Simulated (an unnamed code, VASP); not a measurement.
## Two plane-wave programs on HfN

Contents of INCAR:

```
PREC     = Accurate       # precision mode
ENCUT    = 520            # plane-wave cutoff, eV
EDIFF    = 1E-7           # SCF threshold, eV
ISMEAR   = 0              # smearing method
SIGMA    = 0.15           # smearing width, eV
LREAL    = F              # projectors in reciprocal space
LASPH    = T              # aspherical terms in the spheres
NELM     = 60             # most SCF steps
ALGO     = Normal         # electronic algorithm
ISIF     = 2              # what is computed and relaxed
LWAVE    = F              # write WAVECAR
LCHARG   = T              # write CHGCAR
GGA      = PE             # functional
LELF     = T              # ELF
LVHAR    = T            
NBANDS   = 14             # bands
```

KPOINTS

```
regular mesh
0
Gamma
  18 18 18
```

Contents of POSCAR:

```
HfN
1.0
    0.0000000000      2.0782800000      2.1686400000
    2.0782800000      0.0000000000      2.1686400000
    2.0782800000      2.0782800000      0.0000000000
Hf N
1 1
Direct
    0.0000000000      0.0000000000      0.0000000000
    0.5000000000      0.5000000000      0.5000000000
```

Input for the unnamed code:

```yaml
crystal:
  lattice:
    - [0.0, 2.07828, 2.16864]
    - [2.07828, 0.0, 2.16864]
    - [2.07828, 2.07828, 0.0]
  atoms:
    - { symbol: Hf, position: [0.0, 0.0, 0.0] }
    - { symbol: "N", position: [0.5, 0.5, 0.5] }
basis:
  ecutwfc: 420
kpoints:
  mp_grid: { grid: [18, 18, 18] }
hamiltonian:
  xc: pbe
scf:
  occupations: { method: gaussian, width: 0.15 }
output:
  forces: true
  stress: true
  eigenvalues: true
  write_density: true
  write_potential: true
  elf: true
  volumetric_format: npy
```

Change from the starting cell: strain -0.080 along x and y, -0.040 along z, atoms carried along.

Alike in both runs: task single point; functional PBE; k mesh 18 × 18 × 18; occupations gaussian, width 0.15 eV; no spin polarisation.

|  | VASP | unnamed code |
| --- | --- | --- |
| version | VASP 6.6.1 | unnamed code |
| potentials or method | VASP PAW PBE potentials, release 64 (Hf_pv, N) | scalar-relativistic, plane waves, PAW |
| plane-wave cutoff (eV) | 520 | 420 |
| valence electrons in the cell | 15 | 31 |

VASP gave:

```
gap on the k mesh at the Fermi level (eV)                     : none
pressure (GPa)                                                : 96.7
traceless stress, the component that is largest in VASP (GPa) : -32.69
```

**Question.** What did the unnamed code give for the same quantities?

**Answer.** gap on the k mesh at the Fermi level (eV): none; pressure (GPa): 98.7; traceless stress, the component that is largest in VASP (GPa): -32.29.

A gap of «none» marks a metal or a gap that the smearing closes. Both programs put the cell under a high pressure, so it lies far from rest at this level. The functional is the same, so the differences come from potentials, cutoffs and numerics. VASP's potentials hold 15 valence electrons a cell and the unnamed code's 31, so a difference there can come from the potentials and not from the codes.

Neither program's run includes spin-orbit coupling. Noted on VASP's run: the cell as given lies far from equilibrium.

Time and hardware:

|  | unnamed code | VASP |
| --- | --- | --- |
| wall time | 18 s | not given |
| run on | 1 thread | 1 core |
| processor | Arm Neoverse V1 | Intel Xeon Platinum 8488C (Sapphire Rapids) |
| launch command | `dft run input.yaml --threads 1 --pin off --max-ram 2560MiB --backend cpu --events-out ev --progress --plain --runs-dir out` | `mpirun -np 1 vasp_std > vasp.out` |

Each run was timed once on a host shared with other jobs, which can slow it. A time includes anything else that the run computed. The unnamed code was a development build.
